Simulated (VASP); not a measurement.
Set up this calculation in VASP 6.6.1, as the native input.

| Property | Result |
| --- | --- |
| Task | relaxation of cell and atoms |
| Functional | LDA |
| Potentials or basis | VASP PAW LDA potentials, release 64 (Cd, F) |
| Cutoff | 600 eV |
| k mesh | 6 × 6 × 6 |
| Occupations | gaussian, width 0.01 eV |
| Spin | no spin polarisation |
| Dipole correction | no |
| Further INCAR settings | ALGO = Normal; EDIFF = 1e-07; IBRION = 2; EDIFFG = -0.03; NSW = 80; ISIF = 3 |

The structure of CdF2 lies in POSCAR:

```
CdF2
1.0
    0.0000000000      2.6940000000      2.6940000000
    2.6940000000      0.0000000000      2.6940000000
    2.6940000000      2.6940000000      0.0000000000
Cd F
1 2
Direct
    0.0000000000      0.0000000000      0.0000000000
    0.2500000000      0.2500000000      0.2500000000
    0.7500000000      0.7500000000      0.7500000000
```

The input as run:

INCAR

```
SYSTEM = CdF2
ALGO     = Normal         ! electronic algorithm
EDIFF    = 1E-7           ! SCF threshold, eV
EDIFFG   = -0.03          ! ionic threshold
ENCUT    = 600            ! plane-wave cutoff, eV
GGA      = CA             ! functional
GGA_COMPAT= .FALSE.      
IBRION   = 2              ! ionic algorithm
ISIF     = 3              ! what is computed and relaxed
ISMEAR   = 0              ! smearing method
LASPH    = .TRUE.         ! aspherical terms in the spheres
LCHARG   = .FALSE.        ! write CHGCAR
LREAL    = .FALSE.        ! projectors in reciprocal space
LWAVE    = .FALSE.        ! write WAVECAR
NELM     = 120            ! most SCF steps
NELMIN   = 4            
NSW      = 80             ! ionic steps
PREC     = Accurate       ! precision mode
SIGMA    = 0.01           ! smearing width, eV
```

KPOINTS

```
k-points
0
G
  6 6 6
  0 0 0
```

Potentials or basis: VASP PAW LDA potentials, release 64 (Cd, F).

Run with:

```bash
$ cat potpaw_LDA.64/Cd/POTCAR potpaw_LDA.64/F/POTCAR > POTCAR
$ mpirun -np 1 vasp_std > vasp.out
```

Results of the run:

```
Relaxed volume                        : 12.48 Å³/atom
Relaxed cell                          : a = 3.756 Å, b = 3.756 Å, c = 3.756 Å, α = 60.00°, β = 60.00°, γ = 60.00°
Space group after relaxing (to 0.1 Å) : Fm-3m (No. 225)
Energy gained by relaxing             : 8.8 meV/atom
Ionic steps                           : 3
Pressure after relaxing               : 0.0 GPa
Band gap on the k mesh                : 2.97 eV (least direct gap 3.37 eV)
```

It took 40 s on 1 thread of Intel(R) Xeon(R) Processor (Emerald Rapids), on a shared host, peak memory 0.16 GiB.
